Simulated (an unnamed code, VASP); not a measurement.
## One calculation of Ti, two programs

```
CELL_PARAMETERS angstrom
4.57910 0.00000 0.00000
-2.28955 3.96562 0.00000
0.00000 0.00000 2.83176
ATOMIC_POSITIONS crystal
Ti 0.00000 0.00000 0.00000
Ti 0.33333 0.66667 0.44915
Ti 0.66667 0.33333 0.55085
```

Change from the starting cell: mode 4 frozen in at -0.144 Å and mode 5 at +0.000 Å (largest displacements).

Alike in both runs: task single point; functional PBE; k mesh 12 × 12 × 14; occupations gaussian, width 0.15 eV; no spin polarisation.

|  | VASP | unnamed code |
| --- | --- | --- |
| version | VASP 6.6.1 | unnamed code |
| potentials or method | VASP PAW PBE potentials, release 64 (Ti_sv) | scalar-relativistic, plane waves, PAW |
| plane-wave cutoff (eV) | 500 | 520 |
| valence electrons in the cell | 36 | 36 |

The unnamed code gave:

| Item | Value |
| --- | --- |
| gap on the k mesh at the Fermi level (eV) | none |
| pressure (GPa) | 0.2 |
| traceless stress, the component that is largest in VASP (GPa) | 0.75 |
| rms of the force components (eV/Å) | 0.230 |

Task: What did VASP give for the same quantities?

Result: gap on the k mesh at the Fermi level (eV): none; pressure (GPa): -0.1; traceless stress, the component that is largest in VASP (GPa): 0.76; rms of the force components (eV/Å): 0.229.

Atom by atom the forces differ by 0.002 eV/Å (rms over components). A gap of «none» marks a metal or a gap that the smearing closes. With one functional, cell and mesh, what is left measures potentials, basis and numerics.

Cost of the runs:

- unnamed code: 22 s of wall time on 2 threads of an Arm Neoverse N1, started by `dft run input.yaml --threads 2 --pin off --max-ram 4096MiB --backend cpu --events-out ev --progress --plain --runs-dir out`.

Each time is that of a single run on a host shared with other jobs, which can slow it. A run may also have computed things that aren't shown. The unnamed code was a development build. These times show the scale of the cost.
